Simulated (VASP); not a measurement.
# Ti3Al in VASP: further runs, part 2 of 2

VASP 6.6.1. Earlier steps stand in the parts before.

### Step 4. Single point, PBEsol

This run uses another cell than the first one, of 17.12 Å³/atom.

Input file INCAR:

```
PREC = Accurate
ENCUT = 520
EDIFF = 1E-6
ISMEAR = -1
SIGMA = 0.05
LREAL = False
LASPH = True
NELM = 80
ALGO = Fast
ISIF = 2
LWAVE = False
LCHARG = False
GGA = PS
NBANDS = 28
```

Input file KPOINTS:

```
regular mesh
0
Gamma
  10 10 3
```

Input file POSCAR:

```
Ti3Al
1.0
    2.9275422229      0.0000000000      0.0000000000
   -1.4637711114      2.5353259357      0.0000000000
    0.0000000000      0.0000000000      9.2263620000
Ti Al
3 1
Direct
    0.3333333333      0.6666666667      0.2494060000
    0.3333333333      0.6666666667      0.7505940000
    0.6666666667      0.3333333333      0.0000000000
    0.6666666667      0.3333333333      0.5000000000
```

Run with:

```console
$ cat potpaw_PBE.64/Ti_sv/POTCAR potpaw_PBE.64/Al/POTCAR > POTCAR
$ mpirun -np 1 vasp_std > vasp.out
```

Wall time 2.3 min (1 thread of Intel Xeon Platinum 8488C (Sapphire Rapids), shared host); peak memory 0.21 GiB.

Results (log left out):

| Item | Value |
| --- | --- |
| Free energy | -29.6138 eV |
| Pressure | -3.6 GPa |
| Largest force | 0.092 eV/Å |
| Band gap on the k mesh | zero (an odd number of electrons rules out a gap without spin polarisation) |

Forces in eV/Å, atoms in the order of the input:
```
Ti   0.000  0.000 -0.092
Ti   0.000  0.000  0.092
Ti   0.000  0.000  0.000
Al   0.000  0.000  0.000
```

Stress tensor (GPa, compression positive):
```
-3.65  0.00  0.00
 0.00 -3.65  0.00
 0.00  0.00 -3.44
```

Levels at points of the mesh, in eV from the Fermi level:
```csv
k point,band 16,band 17,band 18,band 19,band 20,band 21,band 22,band 23,band 24,band 25
"(0.00, 0.00, 0.00)",-2.47,-0.76,0.47,0.73,0.81,0.81,0.90,0.90,1.21,1.21
"(0.50, 0.00, 0.00)",-2.10,-1.45,-1.22,-0.65,-0.40,0.88,0.99,1.12,1.72,2.43
```

Caveat: the cell stands under tension; the PAW data sets were made with another functional, which shifts forces and pressure a little.

### Step 5. Single point, PBEsol

This run uses another cell than the first one, of 17.80 Å³/atom.

Input file INCAR:

```
SYSTEM = Ti3Al
PREC = Accurate
ENCUT = 520
EDIFF = 1E-7
ISMEAR = -1
SIGMA = 0.05
LREAL = .FALSE.
LASPH = .TRUE.
NELM = 80
ALGO = Normal
ISIF = 2
LWAVE = .FALSE.
LCHARG = .FALSE.
GGA = PS
NBANDS = 28
```

Input file KPOINTS:

```
Automatic mesh
0
G
  10 10 3
  0 0 0
```

Input file POSCAR:

```
Ti3Al
1.0
    2.9660669332      0.0000000000      0.0000000000
   -1.4830334666      2.5686893135      0.0000000000
    0.0000000000      0.0000000000      9.3477754233
Ti Al
3 1
Direct
    0.3333333333      0.6666666667      0.2494060000
    0.3333333333      0.6666666667      0.7505940000
    0.6666666667      0.3333333333      0.0000000000
    0.6666666667      0.3333333333      0.5000000000
```

Run with:

```console
$ cat potpaw_PBE.64/Ti_sv/POTCAR potpaw_PBE.64/Al/POTCAR > POTCAR
$ mpirun -np 1 vasp_std > vasp.out
```

Run time: 69 s. Hardware: 1 thread of Intel Xeon Platinum 8488C (Sapphire Rapids), shared host; peak memory 0.2 GiB.

Results (log left out):

* Free energy: -29.5209 eV
* Pressure: -7.3 GPa
* Largest force: 0.111 eV/Å
* Band gap on the k mesh: zero (an odd number of electrons rules out a gap without spin polarisation)

Forces on the atoms (eV/Å):
```
Ti   0.000  0.000 -0.111
Ti   0.000  0.000  0.111
Ti   0.000  0.000  0.000
Al   0.000  0.000  0.000
```

Stress tensor (GPa, compression positive):
```
-7.23  0.00  0.00
 0.00 -7.23  0.00
 0.00  0.00 -7.42
```

Levels at points of the mesh, in eV from the Fermi level:
```csv
k point,band 17,band 18,band 19,band 20,band 21,band 22,band 23,band 24
"(0.00, 0.00, 0.00)",-0.76,0.42,0.70,0.78,0.78,0.87,0.87,1.16
"(0.50, 0.00, 0.00)",-1.39,-1.16,-0.63,-0.43,0.85,0.92,1.05,1.64
```

Caveat: the cell stands under tension; the PAW data sets were made with another functional, which shifts forces and pressure a little.

### Step 6. Single point, PBEsol (atoms moved at random)

Input file INCAR:

```
SYSTEM = Ti3Al
PREC = Accurate ; ENCUT = 520
EDIFF = 1E-6 ; ISMEAR = -1
SIGMA = 0.05 ; LREAL = .FALSE.
LASPH = .TRUE. ; NELM = 80
ALGO = Fast ; ISIF = 2
LWAVE = .FALSE. ; LCHARG = .FALSE.
GGA = PS ; NBANDS = 28
```

KPOINTS is that of step 5.

Input file POSCAR:

```
Ti3Al
1.0
    2.9275422229      0.0000000000      0.0000000000
   -1.4637711114      2.5353259357      0.0000000000
    0.0000000000      0.0000000000      9.2263620000
Ti Al
3 1
Direct
    0.3522190000      0.6805740000      0.2548270000
    0.3479140000      0.6913960000      0.7463020000
    0.6520880000      0.3418930000      0.0003530000
    0.6604000000      0.3215280000      0.5011080000
```

Potentials or basis: VASP PAW PBE potentials, release 64 (Ti_sv, Al).

Run with:

```console
$ cat potpaw_PBE.64/Ti_sv/POTCAR potpaw_PBE.64/Al/POTCAR > POTCAR
$ mpirun -np 1 vasp_std > vasp.out
```

OUTCAR:

```text
SYSTEM = Ti3Al
   PREC = Accurate
   ENCUT = 520
   EDIFF = 1E-6
   ISMEAR = -1
   LREAL = .FALSE.
   LASPH = .TRUE.
   NELM = 80
   ISIF = 2
   GGA = PS

 ion  position               nearest neighbor table
   1  0.352  0.681  0.255-   4 2.79   4 2.83   3 2.85   4 2.87   3 2.89
   2  0.348  0.691  0.746-   4 2.77   4 2.85   4 2.86   3 2.87   3 2.87
   3  0.652  0.342  0.000-   1 2.85   2 2.87   2 2.87   1 2.89
   4  0.660  0.322  0.501-   2 2.77   1 2.79   1 2.83   2 2.85   2 2.86   1 2.87

  LATTYP: Found a hexagonal cell.
 ALAT       =     2.9275422229
 C/A-ratio  =     3.1515726495

  Lattice vectors:

 A1 = (   2.9275422229,   0.0000000000,   0.0000000000)
 A2 = (  -1.4637711114,   2.5353259357,   0.0000000000)
 A3 = (   0.0000000000,   0.0000000000,   9.2263620000)

Analysis of symmetry for initial positions (statically):
=====================================================================
 Subroutine PRICEL returns:
 Original cell was already a primitive cell.

 Routine SETGRP: Setting up the symmetry group for a
 hexagonal supercell.

 Subroutine GETGRP returns: Found  1 space group operations
 (whereof  1 operations were pure point group operations)
 out of a pool of 24 trial point group operations.

The static configuration has the point symmetry C_1 .

Analysis of symmetry for dynamics (positions and initial velocities):
=====================================================================
 Subroutine PRICEL returns:
 Original cell was already a primitive cell.

 Routine SETGRP: Setting up the symmetry group for a
 hexagonal supercell.

 Subroutine GETGRP returns: Found  1 space group operations
 (whereof  1 operations were pure point group operations)
 out of a pool of 24 trial point group operations.

The dynamic configuration has the point symmetry C_1 .

 Subroutine INISYM returns: Found  1 space group operations
 (whereof  1 operations are pure point group operations),
 and found     1 'primitive' translations

----------------------------------------------------------------------------------------

                                     Primitive cell

  volume of cell :      68.4806

  direct lattice vectors                    reciprocal lattice vectors
     2.927542223  0.000000000  0.000000000     0.341583459  0.197213302  0.000000000
    -1.463771111  2.535325936  0.000000000     0.000000000  0.394426604  0.000000000
     0.000000000  0.000000000  9.226362000     0.000000000  0.000000000  0.108385082

  length of vectors
     2.927542223  2.927542223  9.226362000     0.394426604  0.394426604  0.108385082

  position of ions in fractional coordinates (direct lattice)
     0.352219000  0.680574000  0.254827000
     0.347914000  0.691396000  0.746302000
     0.652088000  0.341893000  0.000353000
     0.660400000  0.321528000  0.501108000

  ion indices of the primitive-cell ions
   primitive index   ion index
                 1           1
                 2           2
                 3           3
                 4           4

----------------------------------------------------------------------------------------

 KPOINTS: Automatic mesh

Automatic generation of k-mesh.
 Grid dimensions read from file:
 generate k-points for:   10   10    3

 Generating k-lattice:

  Cartesian coordinates                     Fractional coordinates (reciprocal lattice)
     0.034158346  0.019721330  0.000000000     0.100000000  0.000000000  0.000000000
     0.000000000  0.039442660  0.000000000     0.000000000  0.100000000  0.000000000
     0.000000000  0.000000000  0.036128361     0.000000000  0.000000000  0.333333333

  Length of vectors
     0.039442660  0.039442660  0.036128361

  Shift w.r.t. Gamma in fractional coordinates (k-lattice)
     0.000000000  0.000000000  0.000000000

 Subroutine IBZKPT returns following result:
 ===========================================

 Found    152 irreducible k-points:

 Following reciprocal coordinates:
            Coordinates               Weight
  0.000000  0.000000  0.000000      1.000000
  0.100000 -0.000000  0.000000      2.000000
  0.000000  0.100000  0.000000      2.000000
 -0.100000  0.100000  0.000000      2.000000
  0.200000 -0.000000  0.000000      2.000000
  0.000000  0.200000  0.000000      2.000000
[... 16 lines left out ...]
 -0.200000  0.300000  0.000000      2.000000
  0.100000  0.200000  0.000000      2.000000
 [... further k-points ...]
   k-points           NKPTS =    152   k-points in BZ     NKDIM =    152   number of bands    NBANDS=     28
   number of dos      NEDOS =    301   number of ions     NIONS =      4
   total plane-waves  NPLWV =  40320
   dimension x,y,z NGX =    24 NGY =   24 NGZ =   70
   dimension x,y,z NGXF=    48 NGYF=   48 NGZF=  140
   ions per type =               3   1
   NGX,Y,Z   is equivalent  to a cutoff of  13.63, 13.63, 12.61 a.u.
   NGXF,Y,Z  is equivalent  to a cutoff of  27.26, 27.26, 25.23 a.u.
 SYSTEM =  Ti3Al
   PREC   = accura    normal or accurate (medium, high low for compatibility)
   ISTART =      0    job   : 0-new  1-cont  2-samecut
   ICHARG =      2    charge: 1-file 2-atom 10-const
   ISPIN  =      1    spin polarized calculation?
   LNONCOLLINEAR =      F non collinear calculations
   LSORBIT =      F    spin-orbit coupling
   LASPH  =      T    aspherical Exc in radial PAW
   ENCUT  =  520.0 eV  38.22 Ry    6.18 a.u.   5.44  5.44 17.15*2*pi/ulx,y,z
   NELM   =     80;   NELMIN=  2; NELMDL= -5     # of ELM steps
   EDIFF  = 0.1E-05   stopping-criterion for ELM
   LREAL  =      F    real-space projection
[... 7 lines left out ...]
   TEBEG  =    0.0;   TEEND  =   0.0 temperature during run
   PSTRESS=    0.0 pullay stress
   NELECT =      39.0000    total number of electrons
   NUPDOWN=      -1.0000    fix difference up-down
   EMIN   =  10.00;   EMAX   =-10.00  energy-range for DOS
   EFERMI =   0.00;   METHOD = LEGACY
   ISMEAR =    -1;   SIGMA  =   0.05  broadening in eV -4-tet -1-fermi 0-gaus
   EFERMI_NEDOS =   21; number of points for ismear=-14 and -15
   IALGO  =     68    algorithm
   IMIX   =      4    mixing-type and parameters
     AMIX     =   0.40;   BMIX     =  1.00
     AMIX_MAG =   1.60;   BMIX_MAG =  1.00
  volume/ion in A,a.u.               =      17.12       115.53
  Fermi-wavevector in a.u.,A,eV,Ry     =   1.356981  2.564323 25.053746  1.841398
  Thomas-Fermi vector in A             =   2.483938
   LORBIT       =      0    0 simple, 1 ext, 2 COOP (PROOUT), +10 PAW based schemes
   GGA     = PS    functional components
   LHFCALC =     F    Hartree Fock is set to
   AEXX    =    0.0000 exact exchange contribution
   IVDW    =     0    specifies the selected vdW correction
   LEPSILON=     F    determine dielectric tensor
   LRPA    =     F    only Hartree local field effects (RPA)
 non-spin polarized calculation
 RMM-DIIS sequential band-by-band and
  energy-cutoff  :      520.00
  volume of cell :       68.48
 maximum number of plane-waves:      1907
 NGX is ok and might be reduce to    24

 number of electron      39.0000003 magnetization

 Free energy of the ion-electron system (eV)
  ---------------------------------------------------
  ext. energy  EPLUGINS =         0.00000000
  ---------------------------------------------------
  free energy    TOTEN  =       -29.57711676 eV

  energy without entropy =      -29.54591336  energy(sigma->0) =      -29.56151506

 E-fermi :   7.8701     XC(G=0): -11.3143

 val. band max:        7.8690074363   @ k =   0.0000   0.3000   0.0000
 cond. band min:       7.8727384082   @ k =   0.4000   0.4000   0.3333
 fundamental gap:      0.0037309718
 Fermi energy:         7.8700772190

 k-point     1 :       0.0000    0.0000    0.0000
  band No.  band energies     occupation
      1     -48.6434      2.00000
      2     -48.5706      2.00000
      3     -48.5402      2.00000
      4     -25.2364      2.00000
      5     -24.9855      2.00000
      6     -24.7422      2.00000
[... 20 lines left out ...]
     27      10.0791      0.00000
     28      10.5202      0.00000
[... 683 lines left out ...]
 k-point    24 :       0.1000    0.2000    0.0000
  band No.  band energies     occupation
      1     -48.5909      2.00000
      2     -48.5293      2.00000
      3     -48.5103      2.00000
      4     -25.1485      2.00000
      5     -25.0367      2.00000
      6     -24.8928      2.00000
[... 20 lines left out ...]
     27      10.3022      0.00000
     28      10.4924      0.00000

 [... further k-points ...]

------------------------ aborting loop because EDIFF is reached ----------------------------------------

  FORCE on cell =-STRESS in cart. coord.  units (eV):
  Direction    XX          YY          ZZ          XY          YZ          ZX
  --------------------------------------------------------------------------------------
  -------------------------------------------------------------------------------------
  Total       -1.9231346     -1.3845699     -1.2349525     -0.2557787     -0.0542997      0.0291539
  in kB      -44.9938148    -32.3935106    -28.8930489     -5.9842187     -1.2703991      0.6820872
  external PRESSURE =     -35.4267914 kB  Pullay stress =       0.0000000 kB

 VOLUME and BASIS-vectors are now :
 -----------------------------------------------------------------------------
  energy-cutoff  :      520.00
  volume of cell :       68.48
      direct lattice vectors                 reciprocal lattice vectors
     2.927542223  0.000000000  0.000000000     0.341583459  0.197213302  0.000000000
    -1.463771111  2.535325936  0.000000000     0.000000000  0.394426604  0.000000000
     0.000000000  0.000000000  9.226362000     0.000000000  0.000000000  0.108385082

 POSITION                                       TOTAL-FORCE (eV/Angst)
 -----------------------------------------------------------------------------------
      0.03493      1.72548      2.35113        -0.102963     -0.073432     -0.418660
      0.00649      1.75291      6.88565        -0.033067     -0.158224      0.459155
      1.40856      0.86681      0.00326         0.092068      0.034390      0.009614
      1.46271      0.81518      4.62340         0.043961      0.197266     -0.050109
 -----------------------------------------------------------------------------------
    total drift:                               -0.000142     -0.000045     -0.000918

  FREE ENERGIE OF THE ION-ELECTRON SYSTEM (eV)
  ---------------------------------------------------
  free  energy   TOTEN  =       -29.5771167603 eV

  energy  without entropy=      -29.5459133559  energy(sigma->0) =      -29.56151506
```

OSZICAR:

```text
N       E                     dE             d eps       ncg     rms          rms(c)
DAV:   1     0.467377480871E+03    0.46738E+03   -0.19538E+04  8520   0.162E+03
DAV:   2     0.239518613779E+02   -0.44343E+03   -0.43524E+03  8584   0.496E+02
DAV:   3    -0.279645190263E+02   -0.51916E+02   -0.50710E+02 14724   0.143E+02
[... 34 lines left out ...]
RMM:  38    -0.295771133408E+02   -0.15309E-05   -0.23942E-05 11196   0.168E-02    0.939E-03
RMM:  39    -0.295771142261E+02   -0.88531E-06   -0.16709E-05 10874   0.155E-02    0.671E-03
RMM:  40    -0.295771152870E+02   -0.10610E-05   -0.14708E-05  9744   0.130E-02    0.551E-03
RMM:  41    -0.295771160439E+02   -0.75687E-06   -0.11319E-05 10209   0.123E-02    0.406E-03
RMM:  42    -0.295771167603E+02   -0.71643E-06   -0.96965E-06  8614   0.106E-02
   1 F= -.29577117E+02 E0= -.29561515E+02  d E =-.312034E-01
```

stdout:

```text
POSCAR found type information on POSCAR TiAl
 POSCAR found :  2 types and       4 ions
 scaLAPACK will be used
 -----------------------------------------------------------------------------
|                                                                             |
|                                                                             |
[... 30 lines left out ...]
WARNING in EDDRMM: call to ZHEGV failed, returncode =   6  3     18
WARNING in EDDRMM: call to ZHEGV failed, returncode =   6  3     16
WARNING in EDDRMM: call to ZHEGV failed, returncode =   8  4     14
WARNING in EDDRMM: call to ZHEGV failed, returncode =   6  3     16
WARNING in EDDRMM: call to ZHEGV failed, returncode =   6  3     16
WARNING in EDDRMM: call to ZHEGV failed, returncode =   8  4      6
WARNING in EDDRMM: call to ZHEGV failed, returncode =   8  4     16
WARNING in EDDRMM: call to ZHEGV failed, returncode =   6  3     15
```

It took 11 min on 1 thread of Intel Xeon Platinum 8488C (Sapphire Rapids), shared host; peak memory 0.37 GiB.

What came out:

- Free energy: -29.5771 eV
- Pressure: -3.5 GPa
- Largest force: 0.487 eV/Å
- Band gap on the k mesh: zero (an odd number of electrons rules out a gap without spin polarisation)

Forces on the atoms (eV/Å):
```
Ti  -0.103 -0.073 -0.419
Ti  -0.033 -0.158  0.459
Ti   0.092  0.034  0.010
Al   0.044  0.197 -0.050
```

Stress tensor (GPa, compression positive):
```
-4.50 -0.60  0.07
-0.60 -3.24 -0.13
 0.07 -0.13 -2.89
```

Caveat: the cell differs from its parent crystal (atoms moved at random); the cell stands under tension; the PAW data sets were made with another functional, which shifts forces and pressure a little.

### Step 7. Summary

| cell | gap on the mesh (eV) | pressure (GPa) | largest force (eV/Å) |
| --- | --- | --- | --- |
| a = 2.868, b = 2.868, c = 9.038 Å, angles 90.0, 90.0, 120.0°, 4 atoms, atomic positions A | none | 3.6 | 0.06 |
| a = 2.888, b = 2.888, c = 9.102 Å, angles 90.0, 90.0, 120.0°, 4 atoms, atomic positions A | none | 1.0 | 0.07 |
| a = 2.928, b = 2.928, c = 9.226 Å, angles 90.0, 90.0, 120.0°, 4 atoms, atomic positions A | none | -3.6 | 0.09 |
| a = 2.966, b = 2.966, c = 9.348 Å, angles 90.0, 90.0, 120.0°, 4 atoms, atomic positions A | none | -7.3 | 0.11 |
| a = 2.928, b = 2.928, c = 9.226 Å, angles 90.0, 90.0, 120.0°, 4 atoms, atomic positions B | none | -3.5 | 0.49 |

Alike in all rows: task single point; level PBEsol; potentials or basis VASP PAW PBE potentials, release 64 (Ti_sv, Al); no spin polarisation; k mesh 10 × 10 × 3; cutoff (eV) 520; smearing fermi-dirac 0.05 eV.

Caveats: the PAW data sets were made with another functional, which shifts forces and pressure a little; the cell stands under tension (at least some runs); the cell stands under pressure (at least some runs).

Total energies depend on the potentials used, so only differences within one code and one set of settings carry meaning.

The gap in the log of VASP goes by the Fermi energy; the results here count the filled bands.